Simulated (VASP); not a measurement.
# GaSe4 in VASP: a series of runs

Runs on GaSe4. Level: PBE. Tasks: single point.

Everything below comes from runs of VASP 6.6.1. Logs are shortened: lines on timing, memory, paths and dates and some standing lists are left out, and cuts for length are marked.

### 1 The cell of the first run

Symmetry: I4mm, No. 107, tetragonal system. Conventional cell: a = 8.469 Å, b = 8.469 Å, c = 5.286 Å, α = 90.00°, β = 90.00°, γ = 90.00°. Ga (site symmetry 4mm) has 12 Se at 3.13 to 4.21 Å within 4.3 Å. Within 3.3 Å of Se (site symmetry m) lie 2 Se at 2.51 Å and 2 Ga at 3.13 to 3.24 Å.

The cell was generated, and may not be a known phase.

### 2 Single point, PBE

INCAR reads:

```
SYSTEM = GaSe4
PREC = Accurate ; ENCUT = 500
EDIFF = 1E-6 ; ISMEAR = 0
SIGMA = 0.2 ; LREAL = .FALSE.
LASPH = .TRUE. ; NELM = 120
ALGO = Normal ; ISIF = 2
LWAVE = .FALSE. ; LCHARG = .FALSE.
GGA = PE ; NBANDS = 26
GGA_COMPAT = .FALSE.
```

KPOINTS reads:

```
Automatic mesh
0
G
  4 4 4
  0 0 0
```

POSCAR reads:

```
GaSe4
1.0
   -4.2342820359      4.2342820359      2.6430125647
    4.2342820359     -4.2342820359      2.6430125647
    4.2342820359      4.2342820359     -2.6430125647
Ga Se
1 4
Direct
    0.5656852749      0.5656852749      0.0000000000
    0.2268415795      0.2268415795      0.2969089265
    0.9299326530      0.9299326530      0.7030910735
    0.2268415795      0.9299326530      0.0000000000
    0.9299326530      0.2268415795      0.0000000000
```

Potentials or basis: VASP PAW PBE potentials, release 64 (Ga_d, Se).

Run with:

```console
cat potpaw_PBE.64/Ga_d/POTCAR potpaw_PBE.64/Se/POTCAR > POTCAR
mpirun -np 1 vasp_std > vasp.out
```

OUTCAR:

```text
SYSTEM = GaSe4
   PREC = Accurate
   ENCUT = 500
   EDIFF = 1E-6
   ISMEAR = 0
   LREAL = .FALSE.
   LASPH = .TRUE.
   NELM = 120
   ISIF = 2
   GGA = PE

 ion  position               nearest neighbor table
   1  0.566  0.566  0.000-
   2  0.227  0.227  0.297-   4 2.51   5 2.51
   3  0.930  0.930  0.703-   4 2.51   5 2.51
   4  0.227  0.930  0.000-   2 2.51   3 2.51
   5  0.930  0.227  0.000-   2 2.51   3 2.51

  LATTYP: Found a body centered tetragonal cell.
 ALAT       =     8.4685640718
 C/A-ratio  =     0.6241937930

  Lattice vectors:

 A1 = (  -4.2342820359,   4.2342820359,   2.6430125647)
 A2 = (   4.2342820359,  -4.2342820359,   2.6430125647)
 A3 = (   4.2342820359,   4.2342820359,  -2.6430125647)

Analysis of symmetry for initial positions (statically):
=====================================================================
 Subroutine PRICEL returns:
 Original cell was already a primitive cell.

 Routine SETGRP: Setting up the symmetry group for a
 body centered tetragonal supercell.

 Subroutine GETGRP returns: Found  8 space group operations
 (whereof  8 operations were pure point group operations)
 out of a pool of 16 trial point group operations.

The static configuration has the point symmetry C_4v.

Analysis of symmetry for dynamics (positions and initial velocities):
=====================================================================
 Subroutine PRICEL returns:
 Original cell was already a primitive cell.

 Routine SETGRP: Setting up the symmetry group for a
 body centered tetragonal supercell.

 Subroutine GETGRP returns: Found  8 space group operations
 (whereof  8 operations were pure point group operations)
 out of a pool of 16 trial point group operations.

The dynamic configuration has the point symmetry C_4v.

 Subroutine INISYM returns: Found  8 space group operations
 (whereof  8 operations are pure point group operations),
 and found     1 'primitive' translations

----------------------------------------------------------------------------------------

                                     Primitive cell

  volume of cell :     189.5478

  direct lattice vectors                    reciprocal lattice vectors
    -4.234282036  4.234282036  2.643012565     0.000000000  0.118083773  0.189178064
     4.234282036 -4.234282036  2.643012565     0.118083773  0.000000000  0.189178064
     4.234282036  4.234282036 -2.643012565     0.118083773  0.118083773  0.000000000

  length of vectors
     6.545517866  6.545517866  6.545517866     0.223006990  0.223006990  0.166995674

  position of ions in fractional coordinates (direct lattice)
     0.565685275  0.565685275  0.000000000
     0.226841579  0.226841579  0.296908927
     0.929932653  0.929932653  0.703091073
     0.226841579  0.929932653  0.000000000
     0.929932653  0.226841579  0.000000000

  ion indices of the primitive-cell ions
   primitive index   ion index
                 1           1
                 2           2
                 3           3
                 4           4
                 5           5

----------------------------------------------------------------------------------------

 KPOINTS: Automatic mesh

Automatic generation of k-mesh.
 Grid dimensions read from file:
 generate k-points for:    4    4    4

 Generating k-lattice:

  Cartesian coordinates                     Fractional coordinates (reciprocal lattice)
     0.000000000  0.029520943  0.047294516     0.250000000  0.000000000 -0.000000000
     0.029520943  0.000000000  0.047294516     0.000000000  0.250000000 -0.000000000
     0.029520943  0.029520943  0.000000000     0.000000000  0.000000000  0.250000000

  Length of vectors
     0.055751747  0.055751747  0.041748918

  Shift w.r.t. Gamma in fractional coordinates (k-lattice)
     0.000000000  0.000000000  0.000000000

 Subroutine IBZKPT returns following result:
 ===========================================

 Found     13 irreducible k-points:

 Following reciprocal coordinates:
            Coordinates               Weight
  0.000000  0.000000  0.000000      1.000000
  0.250000  0.000000  0.000000      8.000000
  0.500000  0.000000  0.000000      4.000000
  0.250000  0.250000  0.000000      8.000000
  0.500000  0.250000  0.000000     16.000000
 -0.250000  0.250000  0.000000      4.000000
  0.500000  0.500000  0.000000      2.000000
  0.250000  0.250000  0.250000      2.000000
 -0.250000  0.250000  0.250000      4.000000
  0.500000  0.500000  0.250000      4.000000
 -0.250000  0.500000  0.250000      8.000000
 -0.250000 -0.250000  0.250000      2.000000
  0.500000  0.500000  0.500000      1.000000
   k-points           NKPTS =     13   k-points in BZ     NKDIM =     13   number of bands    NBANDS=     26
   number of dos      NEDOS =    301   number of ions     NIONS =      5
   total plane-waves  NPLWV = 110592
   dimension x,y,z NGX =    48 NGY =   48 NGZ =   48
   dimension x,y,z NGXF=    96 NGYF=   96 NGZF=   96
   ions per type =               1   4
   NGX,Y,Z   is equivalent  to a cutoff of  12.19, 12.19, 12.19 a.u.
   NGXF,Y,Z  is equivalent  to a cutoff of  24.38, 24.38, 24.38 a.u.
 SYSTEM =  GaSe4
   PREC   = accura    normal or accurate (medium, high low for compatibility)
   ISTART =      0    job   : 0-new  1-cont  2-samecut
   ICHARG =      2    charge: 1-file 2-atom 10-const
   ISPIN  =      1    spin polarized calculation?
   LNONCOLLINEAR =      F non collinear calculations
   LSORBIT =      F    spin-orbit coupling
   LASPH  =      T    aspherical Exc in radial PAW
   ENCUT  =  500.0 eV  36.75 Ry    6.06 a.u.  11.93 11.93 11.93*2*pi/ulx,y,z
   NELM   =    120;   NELMIN=  2; NELMDL= -5     # of ELM steps
   EDIFF  = 0.1E-05   stopping-criterion for ELM
   LREAL  =      F    real-space projection
   EDIFFG = 0.1E-04   stopping-criterion for IOM
   NSW    =      0    number of steps for IOM
   IBRION =     -1    ionic relax: 0-MD 1-quasi-New 2-CG
   NFREE  =      0    steps in history (QN), initial steepest desc. (CG)
   ISIF   =      2    stress and relaxation
   ISYM   =      2    0-nonsym 1-usesym 2-fastsym
   POTIM  = 0.5000    time-step for ionic-motion
   TEBEG  =    0.0;   TEEND  =   0.0 temperature during run
   PSTRESS=    0.0 pullay stress
   NELECT =      37.0000    total number of electrons
   NUPDOWN=      -1.0000    fix difference up-down
   EMIN   =  10.00;   EMAX   =-10.00  energy-range for DOS
   EFERMI =   0.00;   METHOD = LEGACY
   ISMEAR =     0;   SIGMA  =   0.20  broadening in eV -4-tet -1-fermi 0-gaus
   EFERMI_NEDOS =   21; number of points for ismear=-14 and -15
   IALGO  =     38    algorithm
   IMIX   =      4    mixing-type and parameters
     AMIX     =   0.40;   BMIX     =  1.00
     AMIX_MAG =   1.60;   BMIX_MAG =  1.00
  volume/ion in A,a.u.               =      37.91       255.83
  Fermi-wavevector in a.u.,A,eV,Ry     =   0.949662  1.794601 12.270527  0.901858
  Thomas-Fermi vector in A             =   2.077966
   LORBIT       =      0    0 simple, 1 ext, 2 COOP (PROOUT), +10 PAW based schemes
   GGA     = PE    functional components
   LHFCALC =     F    Hartree Fock is set to
   AEXX    =    0.0000 exact exchange contribution
   IVDW    =     0    specifies the selected vdW correction
   LEPSILON=     F    determine dielectric tensor
   LRPA    =     F    only Hartree local field effects (RPA)
 non-spin polarized calculation
 Gauss-broadening in eV      SIGMA  =   0.20
  energy-cutoff  :      500.00
  volume of cell :      189.55
 maximum number of plane-waves:      4858
   NGX = 23   NGY = 23   NGZ = 23

 number of electron      36.9999998 magnetization

 Free energy of the ion-electron system (eV)
  ---------------------------------------------------
  ext. energy  EPLUGINS =         0.00000000
  ---------------------------------------------------
  free energy    TOTEN  =       -15.34367187 eV

  energy without entropy =      -15.23135489  energy(sigma->0) =      -15.28751338

 E-fermi :   0.9773     XC(G=0):  -7.1989

 val. band max:        0.9727726723   @ k =  -0.2500   0.2500   0.2500
 cond. band min:       1.0113427331   @ k =   0.5000   0.0000   0.0000
 fundamental gap:      0.0385700608
 Fermi energy:         0.9772951304

 k-point     1 :       0.0000    0.0000    0.0000
  band No.  band energies     occupation
      1     -14.5361      2.00000
      2     -13.7227      2.00000
      3     -13.7207      2.00000
      4     -13.7199      2.00000
      5     -13.7199      2.00000
      6     -13.6758      2.00000
[... 18 lines left out ...]
     25       5.1674      0.00000
     26       5.8546      0.00000

 k-point     2 :       0.2500    0.0000    0.0000
  band No.  band energies     occupation
      1     -14.4541      2.00000
      2     -13.7302      2.00000
      3     -13.7302      2.00000
      4     -13.7216      2.00000
      5     -13.7206      2.00000
      6     -13.6945      2.00000
[... 18 lines left out ...]
     25       4.6307      0.00000
     26       5.8229      0.00000

 k-point     3 :       0.5000    0.0000    0.0000
  band No.  band energies     occupation
      1     -14.3612      2.00000
      2     -13.7410      2.00000
      3     -13.7410      2.00000
      4     -13.7206      2.00000
      5     -13.7205      2.00000
      6     -13.7197      2.00000
[... 18 lines left out ...]
     25       4.8758      0.00000
     26       6.0401      0.00000

 k-point     4 :       0.2500    0.2500    0.0000
  band No.  band energies     occupation
      1     -14.3612      2.00000
      2     -13.7410      2.00000
      3     -13.7409      2.00000
      4     -13.7206      2.00000
      5     -13.7205      2.00000
      6     -13.7196      2.00000
[... 18 lines left out ...]
     25       4.8211      0.00000
     26       5.7507      0.00000
[... 177 lines left out ...]
      1     -14.3602      2.00000
      2     -13.7310      2.00000
      3     -13.7310      2.00000
      4     -13.7209      2.00000
      5     -13.7206      2.00000
      6     -13.6866      2.00000
[... 18 lines left out ...]
     25       4.6667      0.00000
     26       5.4317      0.00000

 k-point    12 :      -0.2500   -0.2500    0.2500
  band No.  band energies     occupation
      1     -14.3619      2.00000
      2     -13.7409      2.00000
      3     -13.7409      2.00000
      4     -13.7207      2.00000
      5     -13.7205      2.00000
      6     -13.7196      2.00000
[... 18 lines left out ...]
     25       4.7891      0.00000
     26       5.1107      0.00000

 k-point    13 :       0.5000    0.5000    0.5000
  band No.  band energies     occupation
      1     -14.3573      2.00000
      2     -13.7212      2.00000
      3     -13.7208      2.00000
      4     -13.7198      2.00000
      5     -13.7198      2.00000
      6     -13.6522      2.00000
[... 18 lines left out ...]
     25       4.3589      0.00000
     26       5.0639      0.00000

------------------------ aborting loop because EDIFF is reached ----------------------------------------

  FORCE on cell =-STRESS in cart. coord.  units (eV):
  Direction    XX          YY          ZZ          XY          YZ          ZX
  --------------------------------------------------------------------------------------
  -------------------------------------------------------------------------------------
  Total        0.1803710      0.1803710     -0.2147758      0.0000000      0.0000000      0.0000000
  in kB        1.5246094      1.5246094     -1.8154198      0.0000000      0.0000000      0.0000000
  external PRESSURE =       0.4112664 kB  Pullay stress =       0.0000000 kB

 VOLUME and BASIS-vectors are now :
 -----------------------------------------------------------------------------
  energy-cutoff  :      500.00
  volume of cell :      189.55
      direct lattice vectors                 reciprocal lattice vectors
    -4.234282036  4.234282036  2.643012565     0.000000000  0.118083773  0.189178064
     4.234282036 -4.234282036  2.643012565     0.118083773  0.000000000  0.189178064
     4.234282036  4.234282036 -2.643012565     0.118083773  0.118083773  0.000000000

 POSITION                                       TOTAL-FORCE (eV/Angst)
 -----------------------------------------------------------------------------------
      0.00000      0.00000      2.99023        -0.000000     -0.000000      0.012870
      1.25720      1.25720      0.41436         0.036516      0.036516     -0.003217
      2.97709      2.97709      3.05737        -0.036516     -0.036516     -0.003217
      2.97709     -2.97709      3.05737        -0.036516      0.036516     -0.003217
     -2.97709      2.97709      3.05737         0.036516     -0.036516     -0.003217
 -----------------------------------------------------------------------------------
    total drift:                                0.000002      0.000002     -0.000628

  FREE ENERGIE OF THE ION-ELECTRON SYSTEM (eV)
  ---------------------------------------------------
  free  energy   TOTEN  =       -15.3436718721 eV

  energy  without entropy=      -15.2313548938  energy(sigma->0) =      -15.28751338
```

It took 73 s on 1 thread of Intel Xeon 8481C, shared host; peak memory 0.33 GiB.

What came out:

```
Free energy            : -15.3437 eV
Pressure               : 0.0 GPa
Largest force          : 0.052 eV/Å
Band gap on the k mesh : zero (an odd number of electrons rules out a gap without spin polarisation)
```

Forces in eV/Å, atoms in the order of the input:
```
Ga   0.000  0.000  0.013
Se   0.037  0.037 -0.003
Se  -0.037 -0.037 -0.003
Se  -0.037  0.037 -0.003
Se   0.037 -0.037 -0.003
```

Stress tensor (GPa, compression positive):
```
 0.15  0.00  0.00
 0.00  0.15  0.00
 0.00  0.00 -0.18
```

Caveat: an odd number of electrons without spin polarisation forces a metal; a magnetic or distorted state may lie lower.

[end of part 1 of 2]

The gap in the log of VASP goes by the Fermi energy; the results here count the filled bands.